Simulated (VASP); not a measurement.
Input of a VASP 6.6.1 run:

File INCAR:

```
SYSTEM = SiRu
PREC = Accurate
ENCUT = 500
EDIFF = 1E-6
ISMEAR = -1
SIGMA = 0.02
LREAL = .FALSE.
LASPH = .TRUE.
NELM = 200
ALGO = Normal
ISIF = 2
LWAVE = .FALSE.
LCHARG = .FALSE.
MAGMOM = 0 0 0 0 0 0 0 0 0 0 0 0 0 0 0 0 0 0 0 0 0 0 0 0
LORBIT = 11
LSORBIT = .TRUE.
GGA_COMPAT = .FALSE.
LORBMOM = .TRUE.
LMAXMIX = 4
GGA = PE
NBANDS = 90
```

KPOINTS

```
Automatic mesh
0
G
  6 6 6
  0 0 0
```

File POSCAR:

```
SiRu
1.0
    4.7048235973      0.0000000000      0.0000000000
    0.0000000000      4.7048235973      0.0000000000
    0.0000000000      0.0000000000      4.7048235973
Si Ru
4 4
Direct
    0.1624240179      0.3375759821      0.6624240179
    0.3375759821      0.6624240179      0.1624240179
    0.6624240179      0.1624240179      0.3375759821
    0.8375759821      0.8375759821      0.8375759821
    0.8705990398      0.6294009602      0.3705990398
    0.6294009602      0.3705990398      0.8705990398
    0.3705990398      0.8705990398      0.6294009602
    0.1294009602      0.1294009602      0.1294009602
```

Potentials or basis: VASP PAW PBE potentials, release 64 (Si, Ru_pv).

Command:

```console
$ cat potpaw_PBE.64/Si/POTCAR potpaw_PBE.64/Ru_pv/POTCAR > POTCAR
$ mpirun -np 1 vasp_ncl > vasp.out
```

Task: Estimate the pressure.

Result: 5.1 GPa.

Task: What does it give for the net moment?

Result: 0.00 μB per cell.

Task: Predict the largest force.

Result: 0.136 eV/Å.

Forces on the atoms (eV/Å):
```
Si  -0.047  0.047 -0.047
Si   0.047 -0.047 -0.047
Si  -0.047 -0.047  0.047
Si   0.047  0.047  0.047
Ru  -0.078  0.078 -0.078
Ru   0.078 -0.078 -0.078
Ru  -0.078 -0.078  0.078
Ru   0.078  0.078  0.078
```

Caveat: the cell stands under pressure.

Run time: the PBE single point with spin-orbit coupling behind this (8 atoms in its input) took 4.5 min of wall time on one MPI rank of AMD EPYC 9R45 (Zen 5). The host was shared with other jobs.
